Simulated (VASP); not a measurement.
Input of a VASP 6.6.1 run:

File POSCAR:

```
GaN
1.0
    3.1259004175      0.0000000000      0.0000000000
   -1.5629502087      2.7071091713      0.0000000000
    0.0000000000      0.0000000000     10.3494839174
Ga N
4 4
Direct
    0.0000000000      0.0000000000      0.2829455737
    0.3333333333      0.6666666667      0.5293819636
    0.6666666667      0.3333333333      0.0293819636
    0.0000000000      0.0000000000      0.7829455737
    0.3333333333      0.6666666667      0.8534713532
    0.0000000000      0.0000000000      0.5942011095
    0.6666666667      0.3333333333      0.3534713532
    0.0000000000      0.0000000000      0.0942011095
```

INCAR.step1

```
PREC = Accurate ; ENCUT = 520
ISMEAR = 0 ; SIGMA = 0.02
LREAL = False ; LASPH = True
NELM = 80 ; NBANDS = 46
GGA = PE ; ALGO = Normal
EDIFF = 1E-4 ; LWAVE = True
LCHARG = False
```

INCAR.step2

```
PREC = Accurate ; ENCUT = 520
EDIFF = 1E-7 ; ISMEAR = 0
SIGMA = 0.02 ; LREAL = False
LASPH = True ; NELM = 80
ALGO = Normal ; ISIF = 2
LWAVE = False ; LCHARG = False
METAGGA = R2SCAN ; LMIXTAU = True
NBANDS = 46 ; ISTART = 1
```

Contents of KPOINTS:

```
regular mesh
0
Gamma
  12 12 4
```

Potentials or basis: VASP PAW PBE potentials, release 64 (Ga_d, N).

Run with:

```console
$ cat potpaw_PBE.64/Ga_d/POTCAR potpaw_PBE.64/N/POTCAR > POTCAR
$ cp INCAR.step1 INCAR
$ mpirun -np 1 vasp_std > vasp.out
$ cp INCAR.step2 INCAR
$ mpirun -np 1 vasp_std > vasp.out
```

Task: Predict the pressure.

Result: 1.1 GPa.

Task: Estimate the largest force.

Result: 0.062 eV/Å.

Forces in eV/Å, atoms in the order of the input:
```
Ga   0.000  0.000 -0.019
Ga   0.000  0.000 -0.059
Ga   0.000  0.000 -0.059
Ga   0.000  0.000 -0.019
N    0.000  0.000  0.062
N    0.000  0.000  0.016
N    0.000  0.000  0.062
N    0.000  0.000  0.016
```

Caveat: the PAW data sets were made with another functional, which shifts forces and pressure a little.

The r2SCAN single point behind this (8 atoms in its input) needed 8.2 min of wall time on one MPI rank of Intel Xeon Platinum 8488C (Sapphire Rapids). The host was shared with other jobs, which can slow a run.
